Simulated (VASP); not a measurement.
# C in VASP: further runs

Runs on C. Level: PBE. Tasks: single point.

All numbers are computed with VASP 6.6.1; they aren't measurements. Logs are shortened: lines on timing, memory, paths and dates and some standing lists are left out, and cuts for length are marked.

### Step 1. The cell of the first run

The cell holds a slab with vacuum, 1 atom: a = 1.587 Å, b = 1.587 Å, c = 16.000 Å, α = 90.00°, β = 90.00°, γ = 120.00°.

### Step 2. Single point, PBE (plane stretched by 0.92)

File INCAR:

```
SYSTEM = C
  PREC = Accurate
  ENCUT = 520
  EDIFF = 1E-6
  ISMEAR = -1
  SIGMA = 0.03
  LREAL = .FALSE.
  LASPH = .TRUE.
  NELM = 120
  ALGO = Normal
  ISIF = 2
  LWAVE = .FALSE.
  LCHARG = .FALSE.
  LDIPOL = .TRUE.
  IDIPOL = 3
  DIPOL = 0.5 0.5 0.500
  GGA = PE
  NBANDS = 8
  GGA_COMPAT = .FALSE.
  NELMDL = -8
```

File KPOINTS:

```
regular mesh
0
G
  21 21 1
  0 0 0
```

File POSCAR:

```
C
1.0
    1.5873549165      0.0000000000      0.0000000000
   -0.7936774582      1.3746896825      0.0000000000
    0.0000000000      0.0000000000     16.0000000000
C
1
Direct
    0.0000000000      0.0000000000      0.5000000000
```

Potentials or basis: VASP PAW PBE potentials, release 64 (C).

Run with:

```bash
cat potpaw_PBE.64/C/POTCAR > POTCAR
mpirun -np 1 vasp_std > vasp.out
```

OUTCAR:

```text
SYSTEM = C
   PREC = Accurate
   ENCUT = 520
   EDIFF = 1E-6
   ISMEAR = -1
   LREAL = .FALSE.
   LASPH = .TRUE.
   NELM = 120
   ISIF = 2
   GGA = PE
   NELMDL = -8

 ion  position               nearest neighbor table
   1  0.000  0.000  0.500-

  LATTYP: Found a hexagonal cell.
 ALAT       =     1.5873549165
 C/A-ratio  =    10.0796613496

  Lattice vectors:

 A1 = (   1.5873549165,   0.0000000000,   0.0000000000)
 A2 = (  -0.7936774582,   1.3746896825,   0.0000000000)
 A3 = (   0.0000000000,   0.0000000000,  16.0000000000)

Analysis of symmetry for initial positions (statically):
=====================================================================
 Subroutine PRICEL returns:
 Original cell was already a primitive cell.

 Routine SETGRP: Setting up the symmetry group for a
 hexagonal supercell.

 Subroutine GETGRP returns: Found 24 space group operations
 (whereof 24 operations were pure point group operations)
 out of a pool of 24 trial point group operations.

The static configuration has the point symmetry D_6h.

Analysis of symmetry for dynamics (positions and initial velocities):
=====================================================================
 Subroutine PRICEL returns:
 Original cell was already a primitive cell.

 Routine SETGRP: Setting up the symmetry group for a
 hexagonal supercell.

 Subroutine GETGRP returns: Found 24 space group operations
 (whereof 24 operations were pure point group operations)
 out of a pool of 24 trial point group operations.

The dynamic configuration has the point symmetry D_6h.

 Subroutine INISYM returns: Found 24 space group operations
 (whereof 24 operations are pure point group operations),
 and found     1 'primitive' translations

----------------------------------------------------------------------------------------

                                     Primitive cell

  volume of cell :      34.9139

  direct lattice vectors                    reciprocal lattice vectors
     1.587354917  0.000000000  0.000000000     0.629978834  0.363718450  0.000000000
    -0.793677458  1.374689682  0.000000000     0.000000000  0.727436899  0.000000000
     0.000000000  0.000000000 16.000000000     0.000000000  0.000000000  0.062500000

  length of vectors
     1.587354917  1.587354916 16.000000000     0.727436899  0.727436899  0.062500000

  position of ions in fractional coordinates (direct lattice)
     0.000000000  0.000000000  0.500000000

  ion indices of the primitive-cell ions
   primitive index   ion index
                 1           1

----------------------------------------------------------------------------------------

 KPOINTS: regular mesh

Automatic generation of k-mesh.
 Grid dimensions read from file:
 generate k-points for:   21   21    1

 Generating k-lattice:

  Cartesian coordinates                     Fractional coordinates (reciprocal lattice)
     0.029998992  0.017319926  0.000000000     0.047619048 -0.000000000  0.000000000
     0.000000000  0.034639852  0.000000000     0.000000000  0.047619048  0.000000000
     0.000000000  0.000000000  0.062500000     0.000000000  0.000000000  1.000000000

  Length of vectors
     0.034639852  0.034639852  0.062500000

  Shift w.r.t. Gamma in fractional coordinates (k-lattice)
     0.000000000  0.000000000  0.000000000

 Subroutine IBZKPT returns following result:
 ===========================================

 Found     48 irreducible k-points:

 Following reciprocal coordinates:
            Coordinates               Weight
  0.000000  0.000000  0.000000      1.000000
  0.047619  0.000000  0.000000      6.000000
  0.095238  0.000000  0.000000      6.000000
  0.142857  0.000000  0.000000      6.000000
  0.190476  0.000000  0.000000      6.000000
  0.238095  0.000000  0.000000      6.000000
[... 16 lines left out ...]
  0.142857  0.095238  0.000000     12.000000
  0.190476  0.095238  0.000000     12.000000
 [... further k-points ...]
   k-points           NKPTS =     48   k-points in BZ     NKDIM =     48   number of bands    NBANDS=      8
   number of dos      NEDOS =    301   number of ions     NIONS =      1
   total plane-waves  NPLWV =  17280
   dimension x,y,z NGX =    12 NGY =   12 NGZ =  120
   dimension x,y,z NGXF=    24 NGYF=   24 NGZF=  240
   ions per type =               1
   NGX,Y,Z   is equivalent  to a cutoff of  12.57, 12.57, 12.47 a.u.
   NGXF,Y,Z  is equivalent  to a cutoff of  25.14, 25.14, 24.94 a.u.
 SYSTEM =  C
   PREC   = accura    normal or accurate (medium, high low for compatibility)
   ISTART =      0    job   : 0-new  1-cont  2-samecut
   ICHARG =      2    charge: 1-file 2-atom 10-const
   ISPIN  =      1    spin polarized calculation?
   LNONCOLLINEAR =      F non collinear calculations
   LSORBIT =      F    spin-orbit coupling
   LASPH  =      T    aspherical Exc in radial PAW
   ENCUT  =  520.0 eV  38.22 Ry    6.18 a.u.   2.95  2.95 29.75*2*pi/ulx,y,z
   NELM   =    120;   NELMIN=  2; NELMDL= -8     # of ELM steps
   EDIFF  = 0.1E-05   stopping-criterion for ELM
   LREAL  =      F    real-space projection
   EDIFFG = 0.1E-04   stopping-criterion for IOM
   NSW    =      0    number of steps for IOM
   IBRION =     -1    ionic relax: 0-MD 1-quasi-New 2-CG
   NFREE  =      0    steps in history (QN), initial steepest desc. (CG)
   ISIF   =      2    stress and relaxation
   ISYM   =      2    0-nonsym 1-usesym 2-fastsym
   POTIM  = 0.5000    time-step for ionic-motion
   TEBEG  =    0.0;   TEEND  =   0.0 temperature during run
   PSTRESS=    0.0 pullay stress
   NELECT =       4.0000    total number of electrons
   NUPDOWN=      -1.0000    fix difference up-down
   EMIN   =  10.00;   EMAX   =-10.00  energy-range for DOS
   EFERMI =   0.00;   METHOD = LEGACY
   ISMEAR =    -1;   SIGMA  =   0.03  broadening in eV -4-tet -1-fermi 0-gaus
   EFERMI_NEDOS =   21; number of points for ismear=-14 and -15
   IALGO  =     38    algorithm
   IMIX   =      4    mixing-type and parameters
     AMIX     =   0.40;   BMIX     =  1.00
     AMIX_MAG =   1.60;   BMIX_MAG =  1.00
  volume/ion in A,a.u.               =      34.91       235.61
  Fermi-wavevector in a.u.,A,eV,Ry     =   0.795113  1.502545  8.601657  0.632204
  Thomas-Fermi vector in A             =   1.901377
   LORBIT       =      0    0 simple, 1 ext, 2 COOP (PROOUT), +10 PAW based schemes
   GGA     = PE    functional components
[... 5 lines left out ...]
 non-spin polarized calculation
  energy-cutoff  :      520.00
  volume of cell :       34.91
 maximum number of plane-waves:       967
 NGX is ok and might be reduce to    12
   NGX =  5   NGY =  5   NGZ = 59

 number of electron       4.0000001 magnetization

 dipolmoment           0.000000      0.000000     -0.000000 electrons x Angstroem

 Free energy of the ion-electron system (eV)
  ---------------------------------------------------
  ext. energy  EPLUGINS =         0.00000000
  ---------------------------------------------------
  free energy    TOTEN  =        -4.98430446 eV

  energy without entropy =       -4.98211251  energy(sigma->0) =       -4.98320849

 E-fermi :  -0.5794     XC(G=0):  -2.8980

 val. band max:       -0.6005891961   @ k =   0.3810   0.0476   0.0000
 cond. band min:      -0.5576744434   @ k =   0.3333   0.0952   0.0000
 fundamental gap:      0.0429147527
 Fermi energy:        -0.5793740587

 k-point     1 :       0.0000    0.0000    0.0000
  band No.  band energies     occupation
      1     -25.1551      2.00000
      2     -11.7402      2.00000
      3       1.0426      0.00000
      4       2.1684      0.00000
      5       2.6393      0.00000
      6       4.2519      0.00000
      7       4.8151      0.00000
      8       7.6590      0.00000

 k-point     2 :       0.0476    0.0000    0.0000
  band No.  band energies     occupation
      1     -25.0264      2.00000
      2     -11.5734      2.00000
      3       1.2151      0.00000
      4       2.3475      0.00000
      5       2.8184      0.00000
      6       4.4309      0.00000
      7       4.9901      0.00000
      8       7.8369      0.00000

 k-point     3 :       0.0952    0.0000    0.0000
  band No.  band energies     occupation
      1     -24.6406      2.00000
      2     -11.0742      2.00000
      3       1.7309      0.00000
      4       2.8846      0.00000
      5       3.3556      0.00000
      6       4.9679      0.00000
      7       5.5132      0.00000
      8       8.3701      0.00000

 k-point     4 :       0.1429    0.0000    0.0000
  band No.  band energies     occupation
      1     -24.0004      2.00000
      2     -10.2463      2.00000
      3       2.5828      0.00000
      4       3.7792      0.00000
      5       4.2496      0.00000
      6       5.8622      0.00000
      7       6.3767      0.00000
      8       9.2572      0.00000

 k-point     5 :       0.1905    0.0000    0.0000
  band No.  band energies     occupation
      1     -23.1091      2.00000
      2      -9.0966      2.00000
      3       3.7443      0.00000
      4       5.0300      0.00000
      5       5.4955      0.00000
      6       7.1125      0.00000
      7       7.5420      0.00000
      8      10.4956      0.00000

 k-point     6 :       0.2381    0.0000    0.0000
  band No.  band energies     occupation
      1     -21.9748      2.00000
      2      -7.6379      2.00000
      3       5.0565      0.00000
      4       6.6342      0.00000
      5       7.0511      0.00000
      6       8.5125      0.00000
      7       8.7160      0.00000
      8      10.2001      0.00000

 k-point     7 :       0.2857    0.0000    0.0000
  band No.  band energies     occupation
      1     -20.6129      2.00000
      2      -5.8931      2.00000
      3       4.8472      0.00000
      4       8.1014      0.00000
      5       8.5855      0.00000
      6       9.2170      0.00000
      7      10.6659      0.00000
      8      11.4598      0.00000
[... 133 lines left out ...]
 k-point    20 :       0.4286    0.0476    0.0000
  band No.  band energies     occupation
      1     -14.9189      2.00000
      2      -4.1881      2.00000
      3       1.2450      0.00000
      4      10.8545      0.00000
      5      14.3506      0.00000
      6      17.3135      0.00000
      7      18.8490      0.00000
      8      19.0391      0.00000

 k-point    21 :       0.4762    0.0476    0.0000
  band No.  band energies     occupation
      1     -14.2517      2.00000
      2      -5.0861      2.00000
      3       2.0536      0.00000
      4      10.7341      0.00000
      5      13.5666      0.00000
      6      20.5382      0.00000
      7      21.0863      0.00000
      8      21.8202      0.00000

 k-point    22 :       0.0952    0.0952    0.0000
  band No.  band energies     occupation
      1     -23.6167      2.00000
      2      -9.7520      2.00000
      3       3.0903      0.00000
      4       4.3155      0.00000
      5       4.7855      0.00000
      6       6.3984      0.00000
      7       6.8911      0.00000
      8       9.7886      0.00000

 k-point    23 :       0.1429    0.0952    0.0000
  band No.  band energies     occupation
      1     -22.7261      2.00000
      2      -8.6071      2.00000
      3       4.2430      0.00000
      4       5.5654      0.00000
      5       6.0302      0.00000
      6       7.6478      0.00000
      7       8.0457      0.00000
      8      11.0250      0.00000

 k-point    24 :       0.1905    0.0952    0.0000
  band No.  band energies     occupation
      1     -21.5916      2.00000
      2      -7.1555      2.00000
      3       5.5417      0.00000
      4       7.1682      0.00000
      5       7.5818      0.00000
      6       8.9445      0.00000
      7       9.2498      0.00000
      8      10.4548      0.00000

 [... further k-points ...]

------------------------ aborting loop because EDIFF is reached ----------------------------------------

 vacuum level on the upper side and lower side of the slab       (xc-potential included)        -0.157        -0.157

  FORCE on cell =-STRESS in cart. coord.  units (eV):
  Direction    XX          YY          ZZ          XY          YZ          ZX
  --------------------------------------------------------------------------------------
  -------------------------------------------------------------------------------------
  Total        4.1423580      4.1423580     -0.0076690      0.0000000     -0.0000000      0.0000000
  in kB      190.0901054    190.0901054     -0.3519249      0.0000000     -0.0000000      0.0000000
  external PRESSURE =     126.6094286 kB  Pullay stress =       0.0000000 kB

 VOLUME and BASIS-vectors are now :
 -----------------------------------------------------------------------------
  energy-cutoff  :      520.00
  volume of cell :       34.91
      direct lattice vectors                 reciprocal lattice vectors
     1.587354917  0.000000000  0.000000000     0.629978834  0.363718450  0.000000000
    -0.793677458  1.374689682  0.000000000     0.000000000  0.727436899  0.000000000
     0.000000000  0.000000000 16.000000000     0.000000000  0.000000000  0.062500000

 POSITION                                       TOTAL-FORCE (eV/Angst)
 -----------------------------------------------------------------------------------
      0.00000      0.00000      8.00000         0.000000      0.000000      0.000000
 -----------------------------------------------------------------------------------
    total drift:                                0.000000     -0.000000     -0.000000

  FREE ENERGIE OF THE ION-ELECTRON SYSTEM (eV)
  ---------------------------------------------------
  free  energy   TOTEN  =        -4.9843044602 eV

  energy  without entropy=       -4.9821125134  energy(sigma->0) =       -4.98320849

 vacuum level on the upper side and lower side of the slab         2.229         2.229
```

It took 9.6 s on 1 thread of Intel Xeon Platinum 8559C (Emerald Rapids), shared host; peak memory 0.13 GiB.

Results:

```yaml
Free_energy: -4.9843 eV
Band_gap_on_the_k_mesh: zero (bands 2 and 3 overlap by 0.52 eV)
```

Levels at points of the mesh, in eV from the Fermi level:
| k point | band 1 | band 2 | band 3 | band 4 | band 5 |
| --- | --- | --- | --- | --- | --- |
| (0.00, 0.00, 0.00) | -24.58 | -11.16 | 1.62 | 2.75 | 3.22 |

Caveat: the cell differs from its parent crystal (plane stretched by 0.92).

### Step 3. Single point, PBE (plane stretched by 0.92)

File INCAR:

```
  PREC = Accurate
  ENCUT = 520
  EDIFF = 1E-6
  ISMEAR = -1
  SIGMA = 0.03
  LREAL = False
  LASPH = True
  NELM = 120
  ALGO = Normal
  ISIF = 2
  LWAVE = False
  LCHARG = False
  LDIPOL = True
  IDIPOL = 3
  DIPOL = 0.5 0.5 0.500
  GGA = PE
  NBANDS = 8
  GGA_COMPAT = False
  NELMDL = -8
```

File KPOINTS:

```
regular mesh
0
Gamma
  21 21 1
```

POSCAR is that of step 2.

Potentials or basis: VASP PAW PBE potentials, release 64 (C).

Run with:

```bash
cat potpaw_PBE.64/C/POTCAR > POTCAR
mpirun -np 1 vasp_std > vasp.out
```

It took 13 s on 1 thread of Intel Xeon Platinum 8559C (Emerald Rapids), shared host; peak memory 0.13 GiB.

It converged, with:

| Quantity | Value |
| --- | --- |
| Free energy | -4.9843 eV |
| Band gap on the k mesh | zero (bands 2 and 3 overlap by 0.52 eV) |

Levels at points of the mesh, in eV from the Fermi level:
| k point | band 1 | band 2 | band 3 | band 4 | band 5 | band 6 | band 7 |
| --- | --- | --- | --- | --- | --- | --- | --- |
| (0.00, 0.00, 0.00) | -24.58 | -11.16 | 1.62 | 2.75 | 3.22 | 4.83 | 5.39 |

Caveat: the cell differs from its parent crystal (plane stretched by 0.92).

### Step 4. Single point, PBE

This run uses another cell than the first one.

File INCAR:

```
SYSTEM = C
PREC = Accurate ; ENCUT = 520
EDIFF = 1E-6 ; ISMEAR = -1
SIGMA = 0.03 ; LREAL = .FALSE.
LASPH = .TRUE. ; NELM = 120
ALGO = Normal ; ISIF = 2
LWAVE = .FALSE. ; LCHARG = .FALSE.
LDIPOL = .TRUE. ; IDIPOL = 3
DIPOL = 0.5 0.5 0.500 ; GGA = PE
NBANDS = 8 ; GGA_COMPAT = .FALSE.
NELMDL = -8
```

File KPOINTS:

```
Automatic mesh
0
G
  21 21 1
  0 0 0
```

File POSCAR:

```
C
1.0
    1.7253857788      0.0000000000      0.0000000000
   -0.8626928894      1.4942279158      0.0000000000
    0.0000000000      0.0000000000     16.0000000000
C
1
Direct
    0.0000000000      0.0000000000      0.5000000000
```

Run with:

```bash
cat potpaw_PBE.64/C/POTCAR > POTCAR
mpirun -np 1 vasp_std > vasp.out
```

Wall time 13 s (1 thread of Intel Xeon Platinum 8559C (Emerald Rapids), shared host); peak memory 0.15 GiB.

The run converged. Its results:

* Free energy: -5.2885 eV
* Band gap on the k mesh: zero (bands 2 and 3 overlap by 1.23 eV)

Levels at points of the mesh, in eV from the Fermi level:
| k point | band 1 | band 2 | band 3 | band 4 | band 5 |
| --- | --- | --- | --- | --- | --- |
| (0.00, 0.00, 0.00) | -21.10 | -8.38 | 3.15 | 4.17 | 4.64 |

(Continued in part 2 of 2.)
